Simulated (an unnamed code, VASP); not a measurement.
## ZnCu in VASP and in the unnamed code

Contents of INCAR:

```
SYSTEM = ZnCu
  ALGO = Fast
  EDIFF = 1E-6
  ENCUT = 520
  GGA = PE
  ISIF = 2
  ISMEAR = 0
  LASPH = .TRUE.
  LCHARG = .FALSE.
  LREAL = .FALSE.
  LWAVE = .FALSE.
  NBANDS = 18
  NELM = 100
  PREC = Accurate
  SIGMA = 0.15
```

Contents of KPOINTS:

```
k-points
0
G
  16 16 16
  0 0 0
```

POSCAR

```
ZnCu
1.0
    3.0922500000      0.0000000000      0.0000000000
    0.0000000000      3.0922500000      0.0000000000
    0.0000000000      0.0000000000      3.0922500000
Zn Cu
1 1
Direct
    0.5000000000      0.5000000000      0.5000000000
    0.0000000000      0.0000000000      0.0000000000
```

Input for the unnamed code:

```yaml
crystal:
  lattice:
    - [3.09225, 0.0, 0.0]
    - [0.0, 3.09225, 0.0]
    - [0.0, 0.0, 3.09225]
  atoms:
    - { symbol: Zn, position: [0.5, 0.5, 0.5] }
    - { symbol: Cu, position: [0.0, 0.0, 0.0] }
basis:
  ecutwfc: 420
kpoints:
  mp_grid: { grid: [16, 16, 16] }
hamiltonian:
  xc: pbe
scf:
  occupations: { method: gaussian, width: 0.15 }
output:
  forces: true
  stress: true
  eigenvalues: true
  write_density: true
  write_potential: true
  elf: true
  volumetric_format: npy
```

Change from the starting cell: strain +0.050 along x and y, +0.050 along z, atoms carried along.

Alike in both runs: task single point; functional PBE; k mesh 16 × 16 × 16; occupations gaussian, width 0.15 eV; no spin polarisation.

|  | VASP | unnamed code |
| --- | --- | --- |
| version | VASP 6.6.1 | unnamed code |
| potentials or method | VASP PAW PBE potentials, release 64 (Zn, Cu) | scalar-relativistic, plane waves, PAW |
| plane-wave cutoff (eV) | 520 | 420 |
| valence electrons in the cell | 23 | 31 |

The unnamed code gave:

```
gap on the k mesh at the Fermi level (eV) : none
pressure (GPa)                            : -10.6
```

Problem. What did VASP give for the same quantities?

Solution. gap on the k mesh at the Fermi level (eV): none; pressure (GPa): -10.2.

A gap of «none» marks a metal or a gap that the smearing closes. VASP's potentials hold 23 valence electrons a cell and the unnamed code's 31, so a difference there can come from the potentials and not from the codes.

Run times:

- unnamed code: 8.9 s of wall time on 1 thread of an Arm Neoverse V1, started by `dft run input.yaml --threads 1 --pin off --max-ram 2560MiB --backend cpu --events-out ev --progress --plain --runs-dir out`.

Each time is that of a single run on a host shared with other jobs, which can slow it. A time includes anything else that the run computed. The unnamed code was a development build. These times show the scale of the cost.
